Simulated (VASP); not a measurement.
# MoSeS (m.a) in VASP: single point with PBEsol+D4

Aim: the single point of MoSeS (m.a) with PBEsol+D4.

Everything below comes from runs of VASP 6.6.1. Logs are shortened: lines on timing, memory, paths and dates and some standing lists are left out, and cuts for length are marked.

### 1 The cell of the first run

The cell holds a slab with vacuum, 3 atoms: a = 3.187 Å, b = 3.187 Å, c = 24.600 Å, α = 90.00°, β = 90.00°, γ = 120.00°.

### 2 Single point, PBEsol+D4

Contents of INCAR:

```
PREC     = Accurate       # precision mode
ENCUT    = 400            # plane-wave cutoff, eV
EDIFF    = 1E-6           # SCF threshold, eV
ISMEAR   = 0              # smearing method
SIGMA    = 0.04           # smearing width, eV
LREAL    = F              # projectors in reciprocal space
LASPH    = T              # aspherical terms in the spheres
NELM     = 120            # most SCF steps
ALGO     = Normal         # electronic algorithm
ISIF     = 2              # what is computed and relaxed
LWAVE    = F              # write WAVECAR
LCHARG   = F              # write CHGCAR
LDIPOL   = T            
IDIPOL   = 3            
DIPOL    = 0.5 0.5 0.374
GGA      = PS             # functional
IVDW     = 13             # dispersion correction
NBANDS   = 20             # bands
GGA_COMPAT= F            
NELMDL   = -8
```

Contents of KPOINTS:

```
regular mesh
0
Gamma
  12 12 1
```

Contents of POSCAR:

```
MoSeS
1.0
    3.1874515165      0.0000000000      0.0000000000
   -1.5937257583      2.7604139866      0.0000000000
    0.0000000000      0.0000000000     24.6000000000
S Mo Se
1 1 1
Direct
    0.6666666667      0.3333333333      0.3096266627
    0.3333333333      0.6666666667      0.3716863287
    0.6666666667      0.3333333333      0.4408234980
```

Potentials or basis: VASP PAW PBE potentials, release 64 (S, Mo_sv, Se).

Command:

```
$ cat potpaw_PBE.64/S/POTCAR potpaw_PBE.64/Mo_sv/POTCAR potpaw_PBE.64/Se/POTCAR > POTCAR
$ mpirun -np 1 vasp_std > vasp.out
```

OUTCAR:

```text
PREC = Accurate
   ENCUT = 400
   EDIFF = 1E-6
   ISMEAR = 0
   LREAL = F
   LASPH = T
   NELM = 120
   ISIF = 2
   GGA = PS
   IVDW = 13
   NELMDL = -8

 ion  position               nearest neighbor table
   1  0.667  0.333  0.310-   2 2.39   2 2.39   2 2.39
   2  0.333  0.667  0.372-   1 2.39   1 2.39   1 2.39   3 2.51   3 2.51   3 2.51
   3  0.667  0.333  0.441-   2 2.51   2 2.51   2 2.51

  LATTYP: Found a hexagonal cell.
 ALAT       =     3.1874515165
 C/A-ratio  =     7.7177644500

  Lattice vectors:

 A1 = (   3.1874515165,   0.0000000000,   0.0000000000)
 A2 = (  -1.5937257583,   2.7604139866,   0.0000000000)
 A3 = (   0.0000000000,   0.0000000000,  24.6000000000)

Analysis of symmetry for initial positions (statically):
=====================================================================
 Subroutine PRICEL returns:
 Original cell was already a primitive cell.

 Routine SETGRP: Setting up the symmetry group for a
 hexagonal supercell.

 Subroutine GETGRP returns: Found  6 space group operations
 (whereof  6 operations were pure point group operations)
 out of a pool of 24 trial point group operations.

The static configuration has the point symmetry C_3v.

Analysis of symmetry for dynamics (positions and initial velocities):
=====================================================================
 Subroutine PRICEL returns:
 Original cell was already a primitive cell.

 Routine SETGRP: Setting up the symmetry group for a
 hexagonal supercell.

 Subroutine GETGRP returns: Found  6 space group operations
 (whereof  6 operations were pure point group operations)
 out of a pool of 24 trial point group operations.

The dynamic configuration has the point symmetry C_3v.

 Subroutine INISYM returns: Found  6 space group operations
 (whereof  6 operations are pure point group operations),
 and found     1 'primitive' translations

----------------------------------------------------------------------------------------

                                     Primitive cell

  volume of cell :     216.4477

  direct lattice vectors                    reciprocal lattice vectors
     3.187451516  0.000000000  0.000000000     0.313730262  0.181132251  0.000000000
    -1.593725758  2.760413987  0.000000000     0.000000000  0.362264503  0.000000000
     0.000000000  0.000000000 24.600000000     0.000000000  0.000000000  0.040650407

  length of vectors
     3.187451516  3.187451517 24.600000000     0.362264503  0.362264503  0.040650407

  position of ions in fractional coordinates (direct lattice)
     0.666666667  0.333333333  0.309626663
     0.333333333  0.666666667  0.371686329
     0.666666667  0.333333333  0.440823498

  ion indices of the primitive-cell ions
   primitive index   ion index
                 1           1
                 2           2
                 3           3

----------------------------------------------------------------------------------------

 KPOINTS: regular mesh

Automatic generation of k-mesh.
 Grid dimensions read from file:
 generate k-points for:   12   12    1

 Generating k-lattice:

  Cartesian coordinates                     Fractional coordinates (reciprocal lattice)
     0.026144189  0.015094354  0.000000000     0.083333333  0.000000000  0.000000000
     0.000000000  0.030188709  0.000000000     0.000000000  0.083333333  0.000000000
     0.000000000  0.000000000  0.040650407     0.000000000  0.000000000  1.000000000

  Length of vectors
     0.030188709  0.030188709  0.040650407

  Shift w.r.t. Gamma in fractional coordinates (k-lattice)
     0.000000000  0.000000000  0.000000000

 Subroutine IBZKPT returns following result:
 ===========================================

 Found     19 irreducible k-points:

 Following reciprocal coordinates:
            Coordinates               Weight
  0.000000  0.000000  0.000000      1.000000
  0.083333  0.000000  0.000000      6.000000
  0.166667 -0.000000  0.000000      6.000000
  0.250000  0.000000  0.000000      6.000000
  0.333333  0.000000  0.000000      6.000000
  0.416667  0.000000  0.000000      6.000000
[... 11 lines left out ...]
  0.333333  0.250000  0.000000     12.000000
  0.333333  0.333333  0.000000      2.000000
   k-points           NKPTS =     19   k-points in BZ     NKDIM =     19   number of bands    NBANDS=     20
   number of dos      NEDOS =    301   number of ions     NIONS =      3
   total plane-waves  NPLWV =  92160
   dimension x,y,z NGX =    24 NGY =   24 NGZ =  160
   dimension x,y,z NGXF=    48 NGYF=   48 NGZF=  320
   ions per type =               1   1   1
   NGX,Y,Z   is equivalent  to a cutoff of  12.52, 12.52, 10.81 a.u.
   NGXF,Y,Z  is equivalent  to a cutoff of  25.04, 25.04, 21.63 a.u.
 SYSTEM =  unknown system
   PREC   = accura    normal or accurate (medium, high low for compatibility)
   ISTART =      0    job   : 0-new  1-cont  2-samecut
   ICHARG =      2    charge: 1-file 2-atom 10-const
   ISPIN  =      1    spin polarized calculation?
   LNONCOLLINEAR =      F non collinear calculations
   LSORBIT =      F    spin-orbit coupling
   LASPH  =      T    aspherical Exc in radial PAW
   ENCUT  =  400.0 eV  29.40 Ry    5.42 a.u.   5.20  5.20 40.12*2*pi/ulx,y,z
   NELM   =    120;   NELMIN=  2; NELMDL= -8     # of ELM steps
   EDIFF  = 0.1E-05   stopping-criterion for ELM
   LREAL  =      F    real-space projection
   EDIFFG = 0.1E-04   stopping-criterion for IOM
   NSW    =      0    number of steps for IOM
   IBRION =     -1    ionic relax: 0-MD 1-quasi-New 2-CG
   NFREE  =      0    steps in history (QN), initial steepest desc. (CG)
   ISIF   =      2    stress and relaxation
   ISYM   =      2    0-nonsym 1-usesym 2-fastsym
   POTIM  = 0.5000    time-step for ionic-motion
   TEBEG  =    0.0;   TEEND  =   0.0 temperature during run
   PSTRESS=    0.0 pullay stress
   NELECT =      26.0000    total number of electrons
   NUPDOWN=      -1.0000    fix difference up-down
   EMIN   =  10.00;   EMAX   =-10.00  energy-range for DOS
   EFERMI =   0.00;   METHOD = LEGACY
   ISMEAR =     0;   SIGMA  =   0.04  broadening in eV -4-tet -1-fermi 0-gaus
   EFERMI_NEDOS =   21; number of points for ismear=-14 and -15
   IALGO  =     38    algorithm
   IMIX   =      4    mixing-type and parameters
     AMIX     =   0.40;   BMIX     =  1.00
     AMIX_MAG =   1.60;   BMIX_MAG =  1.00
  volume/ion in A,a.u.               =      72.15       486.89
  Fermi-wavevector in a.u.,A,eV,Ry     =   0.807759  1.526443  8.877449  0.652474
  Thomas-Fermi vector in A             =   1.916438
   LORBIT       =      0    0 simple, 1 ext, 2 COOP (PROOUT), +10 PAW based schemes
   GGA     = PS    functional components
   LHFCALC =     F    Hartree Fock is set to
   AEXX    =    0.0000 exact exchange contribution
   IVDW    =    13    specifies the selected vdW correction
   LEPSILON=     F    determine dielectric tensor
   LRPA    =     F    only Hartree local field effects (RPA)
 non-spin polarized calculation
 Gauss-broadening in eV      SIGMA  =   0.04
  energy-cutoff  :      400.00
  volume of cell :      216.45
 maximum number of plane-waves:      3961
 NGX is ok and might be reduce to    24
   NGX = 11   NGY = 11   NGZ = 81

 dipolmoment           0.000000      0.000000      0.000019 electrons x Angstroem

 number of electron      26.0000001 magnetization

 dipolmoment           0.000000      0.000000     -0.034425 electrons x Angstroem

 Free energy of the ion-electron system (eV)
  ---------------------------------------------------
  ext. energy  EPLUGINS =         0.00000000
  ---------------------------------------------------
  free energy    TOTEN  =       -22.47736515 eV

  energy without entropy =      -22.47736515  energy(sigma->0) =      -22.47736515

 E-fermi :  -2.3295     XC(G=0):  -3.2464

 val. band max:       -2.5088082421   @ k =   0.3333   0.3333   0.0000
 cond. band min:      -0.7699342311   @ k =   0.1667   0.1667   0.0000
 fundamental gap:      1.7388740111
 Fermi energy:        -2.3295419591

 k-point     1 :       0.0000    0.0000    0.0000
  band No.  band energies     occupation
      1     -63.1521      2.00000
      2     -37.3827      2.00000
      3     -37.1219      2.00000
      4     -37.1219      2.00000
      5     -16.9352      2.00000
      6     -15.5576      2.00000
[... 12 lines left out ...]
     19       3.1414      0.00000
     20       3.1538      0.00000

 k-point     2 :       0.0833    0.0000    0.0000
  band No.  band energies     occupation
      1     -63.1496      2.00000
      2     -37.3775      2.00000
      3     -37.1475      2.00000
      4     -37.1277      2.00000
      5     -16.8286      2.00000
      6     -15.5048      2.00000
[... 12 lines left out ...]
     19       3.2917      0.00000
     20       3.3224      0.00000

 k-point     3 :       0.1667   -0.0000    0.0000
  band No.  band energies     occupation
      1     -63.1427      2.00000
      2     -37.3632      2.00000
      3     -37.2172      2.00000
      4     -37.1435      2.00000
      5     -16.5236      2.00000
      6     -15.3543      2.00000
[... 12 lines left out ...]
     19       3.6963      0.00000
     20       3.7385      0.00000

 k-point     4 :       0.2500    0.0000    0.0000
  band No.  band energies     occupation
      1     -63.1333      2.00000
      2     -37.3437      2.00000
      3     -37.3112      2.00000
      4     -37.1652      2.00000
      5     -16.0656      2.00000
      6     -15.1318      2.00000
[... 12 lines left out ...]
     19       4.3049      0.00000
     20       4.3814      0.00000

 k-point     5 :       0.3333    0.0000    0.0000
  band No.  band energies     occupation
      1     -63.1239      2.00000
      2     -37.4039      2.00000
      3     -37.3241      2.00000
      4     -37.1868      2.00000
      5     -15.5410      2.00000
      6     -14.8831      2.00000
[... 12 lines left out ...]
     19       4.9289      0.00000
     20       5.1672      0.00000

 k-point     6 :       0.4167    0.0000    0.0000
  band No.  band energies     occupation
      1     -63.1170      2.00000
      2     -37.4708      2.00000
      3     -37.3098      2.00000
      4     -37.2026      2.00000
      5     -15.0965      2.00000
      6     -14.6750      2.00000
[... 12 lines left out ...]
     19       4.9825      0.00000
     20       5.1988      0.00000

 k-point     7 :       0.5000    0.0000    0.0000
  band No.  band energies     occupation
      1     -63.1145      2.00000
      2     -37.4949      2.00000
      3     -37.3045      2.00000
      4     -37.2083      2.00000
      5     -14.9186      2.00000
      6     -14.5881      2.00000
[... 12 lines left out ...]
     19       5.1901      0.00000
     20       5.4661      0.00000
[... 162 lines left out ...]
 k-point    15 :       0.3333    0.1667    0.0000
  band No.  band energies     occupation
      1     -63.1145      2.00000
      2     -37.4485      2.00000
      3     -37.3046      2.00000
      4     -37.2566      2.00000
      5     -14.9436      2.00000
      6     -14.5814      2.00000
[... 12 lines left out ...]
     19       5.6423      0.00000
     20       6.1980      0.00000

 k-point    16 :       0.4167    0.1667    0.0000
  band No.  band energies     occupation
      1     -63.1123      2.00000
      2     -37.4645      2.00000
      3     -37.3000      2.00000
      4     -37.2667      2.00000
      5     -14.7891      2.00000
      6     -14.4990      2.00000
[... 12 lines left out ...]
     19       6.1665      0.00000
     20       6.6642      0.00000

 k-point    17 :       0.2500    0.2500    0.0000
  band No.  band energies     occupation
      1     -63.1145      2.00000
      2     -37.4265      2.00000
      3     -37.3046      2.00000
      4     -37.2791      2.00000
      5     -14.9520      2.00000
      6     -14.5789      2.00000
[... 12 lines left out ...]
     19       5.6195      0.00000
     20       5.9993      0.00000

 k-point    18 :       0.3333    0.2500    0.0000
  band No.  band energies     occupation
      1     -63.1110      2.00000
      2     -37.4310      2.00000
      3     -37.3164      2.00000
      4     -37.2973      2.00000
      5     -14.7140      2.00000
      6     -14.4451      2.00000
[... 12 lines left out ...]
     19       5.4681      0.00000
     20       6.5776      0.00000

 k-point    19 :       0.3333    0.3333    0.0000
  band No.  band energies     occupation
      1     -63.1098      2.00000
      2     -37.4030      2.00000
      3     -37.3597      2.00000
      4     -37.2948      2.00000
      5     -14.6299      2.00000
      6     -14.3898      2.00000
[... 12 lines left out ...]
     19       4.6780      0.00000
     20       6.9536      0.00000

------------------------ aborting loop because EDIFF is reached ----------------------------------------

 vacuum level on the upper side and lower side of the slab       (xc-potential included)        -0.352         0.338

  DFT-D4 for vdW energy calculation

  Edisp (eV):   -0.54085

  FORCE on cell =-STRESS in cart. coord.  units (eV):
  Direction    XX          YY          ZZ          XY          YZ          ZX
  --------------------------------------------------------------------------------------
  -------------------------------------------------------------------------------------
  Total      -0.09008    -0.09008    -0.00986     0.00000     0.00000     0.00000
  in kB      -0.66679    -0.66679    -0.07297     0.00000     0.00000     0.00000
  external pressure =       -0.47 kB  Pullay stress =        0.00 kB

 VOLUME and BASIS-vectors are now :
 -----------------------------------------------------------------------------
  energy-cutoff  :      400.00
  volume of cell :      216.45
      direct lattice vectors                 reciprocal lattice vectors
     3.187451516  0.000000000  0.000000000     0.313730262  0.181132251  0.000000000
    -1.593725758  2.760413987  0.000000000     0.000000000  0.362264503  0.000000000
     0.000000000  0.000000000 24.600000000     0.000000000  0.000000000  0.040650407

 POSITION                                       TOTAL-FORCE (eV/Angst)
 -----------------------------------------------------------------------------------
      1.59373      0.92014      7.61682         0.000000      0.000000     -0.014048
     -0.00000      1.84028      9.14348         0.000000      0.000000     -0.030448
      1.59373      0.92014     10.84426        -0.000000      0.000000      0.044496
 -----------------------------------------------------------------------------------
    total drift:                                0.000000      0.000000      0.000177

  FREE ENERGIE OF THE ION-ELECTRON SYSTEM (eV)
  ---------------------------------------------------
  free  energy   TOTEN  =       -23.0182117183 eV

  energy  without entropy=      -23.0182117183  energy(sigma->0) =      -23.01821172

 vacuum level on the upper side and lower side of the slab         2.783         3.491
```

Wall time 2.9 min (1 thread of AMD EPYC 7R43 (Zen 3), shared host); peak memory 0.25 GiB.

What came out:

- Free energy: -23.0182 eV
- Largest force: 0.044 eV/Å
- Band gap on the k mesh: 1.74 eV, indirect (least direct gap 1.76 eV)
- Dispersion energy per atom: -0.180 eV

Forces on the atoms (eV/Å):
```
S    0.000  0.000 -0.014
Mo   0.000  0.000 -0.030
Se   0.000  0.000  0.044
```

Caveat: the PAW data sets were made with another functional, which shifts forces and pressure a little.
